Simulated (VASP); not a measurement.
# Fe in VASP: single point with PBEsol

Aim: the single point of Fe with PBEsol.

Program: VASP 6.6.1. These are calculated values, not measurements. Logs are shortened: lines on timing, memory, paths and dates and some standing lists are left out, and cuts for length are marked.

## (1) The cell of the first run

The cell holds a slab with vacuum, 3 atoms: a = 3.943 Å, b = 3.943 Å, c = 14.610 Å, α = 90.00°, β = 90.00°, γ = 120.00°.

## (2) Single point, PBEsol, collinear spin, ferromagnetic start

INCAR

```
ALGO     = Normal         # electronic algorithm
DIPOL    = 0.5 0.5 0.500
EDIFF    = 1E-7           # SCF threshold, eV
ENCUT    = 520            # plane-wave cutoff, eV
GGA      = PS             # functional
IDIPOL   = 3            
ISIF     = 2              # what is computed and relaxed
ISMEAR   = -1             # smearing method
ISPIN    = 2              # spin polarisation
LASPH    = True           # aspherical terms in the spheres
LCHARG   = True           # write CHGCAR
LDIPOL   = True         
LELF     = True           # ELF
LMAXMIX  = 4              # l up to which the mixer works
LORBIT   = 11             # projections on sites
LREAL    = False          # projectors in reciprocal space
LVACPOTAV= True         
LVHAR    = True         
LWAVE    = False          # write WAVECAR
MAGMOM   = 2.5 2.5 2.5    # initial moments
NBANDS   = 23             # bands
NELM     = 150            # most SCF steps
PREC     = Accurate       # precision mode
SIGMA    = 0.08           # smearing width, eV
```

KPOINTS

```
k-points
0
Gamma
  11 11 1
```

POSCAR

```
Fe
1.0
    3.9430112925      0.0000000000      0.0000000000
   -1.9715056462      3.4147479467      0.0000000000
    0.0000000000      0.0000000000     14.6097000000
Fe
3
Direct
    0.1666666667      0.3333333333      0.4714058900
    0.5000000000      1.0000000000      0.4999999659
    0.8333333333      0.6666666667      0.5285941439
```

Potentials or basis: VASP PAW PBE potentials, release 64 (Fe).

Started as:

```
$ cat potpaw_PBE.64/Fe/POTCAR > POTCAR
$ mpirun -np 1 vasp_std > vasp.out
```

OUTCAR:

```text
EDIFF = 1E-7
   ENCUT = 520
   GGA = PS
   ISIF = 2
   ISMEAR = -1
   ISPIN = 2
   LASPH = True
   LORBIT = 11
   LREAL = False
   NELM = 150
   PREC = Accurate

 ion  position               nearest neighbor table
   1  0.167  0.333  0.471-   2 2.31   2 2.31   2 2.31   3 2.42   3 2.42   3 2.42
   2  0.500  0.000  0.500-   1 2.31   1 2.31   1 2.31   3 2.31   3 2.31   3 2.31
   3  0.833  0.667  0.529-   2 2.31   2 2.31   2 2.31   1 2.42   1 2.42   1 2.42

  LATTYP: Found a hexagonal cell.
 ALAT       =     3.9430112925
 C/A-ratio  =     3.7052138369

  Lattice vectors:

 A1 = (   3.9430112925,   0.0000000000,   0.0000000000)
 A2 = (  -1.9715056462,   3.4147479467,   0.0000000000)
 A3 = (   0.0000000000,   0.0000000000,  14.6097000000)

Analysis of symmetry for initial positions (statically):
=====================================================================
 Subroutine PRICEL returns:
 Original cell was already a primitive cell.

 Routine SETGRP: Setting up the symmetry group for a
 hexagonal supercell.

 Subroutine GETGRP returns: Found 12 space group operations
 (whereof  4 operations were pure point group operations)
 out of a pool of 24 trial point group operations.

The static configuration has the point symmetry C_2h.
 The point group associated with its full space group is D_3d.

Analysis of symmetry for dynamics (positions and initial velocities):
=====================================================================
 Subroutine PRICEL returns:
 Original cell was already a primitive cell.

 Routine SETGRP: Setting up the symmetry group for a
 hexagonal supercell.

 Subroutine GETGRP returns: Found 12 space group operations
 (whereof  4 operations were pure point group operations)
 out of a pool of 24 trial point group operations.

The dynamic configuration has the point symmetry C_2h.
 The point group associated with its full space group is D_3d.

Analysis of structural, dynamic, and magnetic symmetry:
=====================================================================
 Subroutine PRICEL returns:
 Original cell was already a primitive cell.

 Routine SETGRP: Setting up the symmetry group for a
 hexagonal supercell.

 Subroutine GETGRP returns: Found 12 space group operations
 (whereof  4 operations were pure point group operations)
 out of a pool of 24 trial point group operations.

The overall configuration has the point symmetry C_2h.
 The point group associated with its full space group is D_3d.

 Subroutine INISYM returns: Found 12 space group operations
 (whereof  4 operations are pure point group operations),
 and found     1 'primitive' translations

----------------------------------------------------------------------------------------

                                     Primitive cell

  volume of cell :     196.7107

  direct lattice vectors                    reciprocal lattice vectors
     3.943011293  0.000000000  0.000000000     0.253613273  0.146423692  0.000000000
    -1.971505646  3.414747947  0.000000000     0.000000000  0.292847383  0.000000000
     0.000000000  0.000000000 14.609700000     0.000000000  0.000000000  0.068447675

  length of vectors
     3.943011293  3.943011292 14.609700000     0.292847383  0.292847383  0.068447675

  position of ions in fractional coordinates (direct lattice)
     0.166666667  0.333333333  0.471405890
     0.500000000  0.000000000  0.499999966
     0.833333333  0.666666667  0.528594144

  ion indices of the primitive-cell ions
   primitive index   ion index
                 1           1
                 2           2
                 3           3

----------------------------------------------------------------------------------------

 KPOINTS: k-points

Automatic generation of k-mesh.
 Grid dimensions read from file:
 generate k-points for:   11   11    1

 Generating k-lattice:

  Cartesian coordinates                     Fractional coordinates (reciprocal lattice)
     0.023055752  0.013311245  0.000000000     0.090909091  0.000000000  0.000000000
     0.000000000  0.026622489  0.000000000     0.000000000  0.090909091  0.000000000
     0.000000000  0.000000000  0.068447675     0.000000000  0.000000000  1.000000000

  Length of vectors
     0.026622489  0.026622489  0.068447675

  Shift w.r.t. Gamma in fractional coordinates (k-lattice)
     0.000000000  0.000000000  0.000000000

 Subroutine IBZKPT returns following result:
 ===========================================

 Found     16 irreducible k-points:

 Following reciprocal coordinates:
            Coordinates               Weight
  0.000000  0.000000  0.000000      1.000000
  0.090909  0.000000  0.000000      6.000000
  0.181818  0.000000  0.000000      6.000000
  0.272727  0.000000  0.000000      6.000000
  0.363636  0.000000  0.000000      6.000000
  0.454545 -0.000000  0.000000      6.000000
[... 8 lines left out ...]
  0.272727  0.272727  0.000000      6.000000
  0.363636  0.272727  0.000000      6.000000
   k-points           NKPTS =     16   k-points in BZ     NKDIM =     16   number of bands    NBANDS=     23
   number of dos      NEDOS =    301   number of ions     NIONS =      3
   total plane-waves  NPLWV = 100800
   dimension x,y,z NGX =    30 NGY =   30 NGZ =  112
   dimension x,y,z NGXF=    60 NGYF=   60 NGZF=  224
   ions per type =               3
   NGX,Y,Z   is equivalent  to a cutoff of  12.65, 12.65, 12.74 a.u.
   NGXF,Y,Z  is equivalent  to a cutoff of  25.30, 25.30, 25.49 a.u.
 SYSTEM =  unknown system
   PREC   = accura    normal or accurate (medium, high low for compatibility)
   ISTART =      0    job   : 0-new  1-cont  2-samecut
   ICHARG =      2    charge: 1-file 2-atom 10-const
   ISPIN  =      2    spin polarized calculation?
   LNONCOLLINEAR =      F non collinear calculations
   LSORBIT =      F    spin-orbit coupling
   LASPH  =      T    aspherical Exc in radial PAW
   ENCUT  =  520.0 eV  38.22 Ry    6.18 a.u.   7.33  7.33 27.16*2*pi/ulx,y,z
   NELM   =    150;   NELMIN=  2; NELMDL= -5     # of ELM steps
   EDIFF  = 0.1E-06   stopping-criterion for ELM
   LREAL  =      F    real-space projection
   EDIFFG = 0.1E-05   stopping-criterion for IOM
   NSW    =      0    number of steps for IOM
   IBRION =     -1    ionic relax: 0-MD 1-quasi-New 2-CG
   NFREE  =      0    steps in history (QN), initial steepest desc. (CG)
   ISIF   =      2    stress and relaxation
   ISYM   =      2    0-nonsym 1-usesym 2-fastsym
   POTIM  = 0.5000    time-step for ionic-motion
   TEBEG  =    0.0;   TEEND  =   0.0 temperature during run
   PSTRESS=    0.0 pullay stress
   NELECT =      24.0000    total number of electrons
   NUPDOWN=      -1.0000    fix difference up-down
   EMIN   =  10.00;   EMAX   =-10.00  energy-range for DOS
   EFERMI =   0.00;   METHOD = LEGACY
   ISMEAR =    -1;   SIGMA  =   0.08  broadening in eV -4-tet -1-fermi 0-gaus
   EFERMI_NEDOS =   21; number of points for ismear=-14 and -15
   IALGO  =     38    algorithm
   IMIX   =      4    mixing-type and parameters
     AMIX     =   0.40;   BMIX     =  1.00
     AMIX_MAG =   1.60;   BMIX_MAG =  1.00
  volume/ion in A,a.u.               =      65.57       442.49
  Fermi-wavevector in a.u.,A,eV,Ry     =   0.811962  1.534386  8.970089  0.659283
  Thomas-Fermi vector in A             =   1.921418
   LORBIT       =     11    0 simple, 1 ext, 2 COOP (PROOUT), +10 PAW based schemes
   GGA     = PS    functional components
   LHFCALC =     F    Hartree Fock is set to
   AEXX    =    0.0000 exact exchange contribution
   IVDW    =     0    specifies the selected vdW correction
   LEPSILON=     F    determine dielectric tensor
   LRPA    =     F    only Hartree local field effects (RPA)
 spin polarized calculation
  energy-cutoff  :      520.00
  volume of cell :      196.71
 maximum number of plane-waves:      5319
 NGX is ok and might be reduce to    30
   NGX = 15   NGY = 15   NGZ = 55

 dipolmoment           0.000000      0.000000     -0.000000 electrons x Angstroem

 number of electron      23.9999983 magnetization       7.2825015

 dipolmoment           0.000000      0.000000      0.000002 electrons x Angstroem

 Free energy of the ion-electron system (eV)
  ---------------------------------------------------
  ext. energy  EPLUGINS =         0.00000000
  ---------------------------------------------------
  free energy    TOTEN  =       -21.82201293 eV

  energy without entropy =      -21.75540737  energy(sigma->0) =      -21.78871015

 E-fermi :  -2.8115     XC(G=0):  -3.5356

 val. band max:       -2.8325422555   @ k =   0.1818   0.0000   0.0000
 cond. band min:      -2.7898853648   @ k =   0.2727   0.1818   0.0000
 fundamental gap:      0.0426568907
 Fermi energy:        -2.8114845808

 spin component 1

 k-point     1 :       0.0000    0.0000    0.0000
  band No.  band energies     occupation
      1      -9.0094      1.00000
      2      -6.4253      1.00000
      3      -6.4253      1.00000
      4      -5.9076      1.00000
      5      -5.9076      1.00000
      6      -5.3224      1.00000
[... 15 lines left out ...]
     22       5.5863      0.00000
     23       5.9351      0.00000

 k-point     2 :       0.0909    0.0000    0.0000
  band No.  band energies     occupation
      1      -8.8942      1.00000
      2      -6.4901      1.00000
      3      -6.4503      1.00000
      4      -5.9098      1.00000
      5      -5.8312      1.00000
      6      -5.4719      1.00000
[... 15 lines left out ...]
     22       4.6838      0.00000
     23       5.5660      0.00000
[... 336 lines left out ...]
     22       4.1877      0.00000
     23       5.1786      0.00000

 k-point    16 :       0.3636    0.2727    0.0000
  band No.  band energies     occupation
      1      -6.9696      1.00000
      2      -6.8916      1.00000
      3      -6.8158      1.00000
      4      -6.1032      1.00000
      5      -6.0865      1.00000
      6      -5.5137      1.00000
[... 15 lines left out ...]
     22       5.0595      0.00000
     23       5.0998      0.00000
 Fermi energy:        -2.8114845808

 spin component 2

 k-point     1 :       0.0000    0.0000    0.0000
  band No.  band energies     occupation
      1      -8.4587      1.00000
      2      -4.6604      1.00000
      3      -4.6604      1.00000
      4      -4.0054      1.00000
      5      -4.0054      1.00000
      6      -3.6422      0.99997
[... 15 lines left out ...]
     22       5.8643      0.00000
     23       6.9019      0.00000

 k-point     2 :       0.0909    0.0000    0.0000
  band No.  band energies     occupation
      1      -8.3389      1.00000
      2      -4.7519      1.00000
      3      -4.6776      1.00000
      4      -4.0237      1.00000
      5      -3.9245      1.00000
      6      -3.7889      1.00000
[... 15 lines left out ...]
     22       5.6248      0.00000
     23       5.7038      0.00000
[... 336 lines left out ...]
     22       4.2961      0.00000
     23       5.2510      0.00000

 k-point    16 :       0.3636    0.2727    0.0000
  band No.  band energies     occupation
      1      -5.6130      1.00000
      2      -5.6004      1.00000
      3      -5.3323      1.00000
      4      -4.2088      1.00000
      5      -4.1613      1.00000
      6      -3.4630      0.99971
[... 15 lines left out ...]
     22       5.1296      0.00000
     23       5.1782      0.00000

------------------------ aborting loop because EDIFF is reached ----------------------------------------

  FORCE on cell =-STRESS in cart. coord.  units (eV):
  Direction    XX          YY          ZZ          XY          YZ          ZX
  --------------------------------------------------------------------------------------
  -------------------------------------------------------------------------------------
  Total       -0.3705643     -0.3705643      0.0217847     -0.0000000      0.0000000     -0.0000000
  in kB       -3.0181869     -3.0181869      0.1774326     -0.0000000      0.0000000     -0.0000000
  external PRESSURE =      -1.9529804 kB  Pullay stress =       0.0000000 kB

 VOLUME and BASIS-vectors are now :
 -----------------------------------------------------------------------------
  energy-cutoff  :      520.00
  volume of cell :      196.71
      direct lattice vectors                 reciprocal lattice vectors
     3.943011293  0.000000000  0.000000000     0.253613273  0.146423692  0.000000000
    -1.971505646  3.414747947  0.000000000     0.000000000  0.292847383  0.000000000
     0.000000000  0.000000000 14.609700000     0.000000000  0.000000000  0.068447675

 POSITION                                       TOTAL-FORCE (eV/Angst)
 -----------------------------------------------------------------------------------
      0.00000      1.13825      6.88710        -0.000000      0.000000     -0.029184
      1.97151      0.00000      7.30485        -0.000000     -0.000000      0.000000
      1.97151      2.27650      7.72260         0.000000      0.000000      0.029184
 -----------------------------------------------------------------------------------
    total drift:                               -0.000000      0.000000      0.000290

  FREE ENERGIE OF THE ION-ELECTRON SYSTEM (eV)
  ---------------------------------------------------
  free  energy   TOTEN  =       -21.8220129328 eV

  energy  without entropy=      -21.7554073706  energy(sigma->0) =      -21.78871015

 vacuum level on the upper side and lower side of the slab         1.913         1.913

 total charge

# of ion       s       p       d       tot
------------------------------------------
    1        0.528   0.388   6.250   7.166
    2        0.549   0.441   6.316   7.307
    3        0.528   0.388   6.250   7.166
--------------------------------------------------
tot          1.606   1.218  18.815  21.639

 magnetization (x)

# of ion       s       p       d       tot
------------------------------------------
    1        0.019  -0.012   2.477   2.484
    2        0.010   0.012   2.090   2.112
    3        0.019  -0.012   2.477   2.484
--------------------------------------------------
tot          0.048  -0.011   7.044   7.081
```

Run time: 4.9 min. Hardware: 1 thread of AMD EPYC 7R43 (Zen 3), shared host; peak memory 0.38 GiB.

Results:

```
Free energy                                           : -21.8220 eV
Largest force                                         : 0.029 eV/Å
Net moment                                            : 7.28 μB per cell
Site moments                                          : Fe +2.48, +2.11 μB
Valence electrons inside the program's atomic spheres : Fe 7.17, 7.31
```

Forces on the atoms (eV/Å):
```
Fe   0.000  0.000 -0.029
Fe   0.000  0.000  0.000
Fe   0.000  0.000  0.029
```

Caveat: the PAW data sets were made with another functional, which shifts forces and pressure a little.
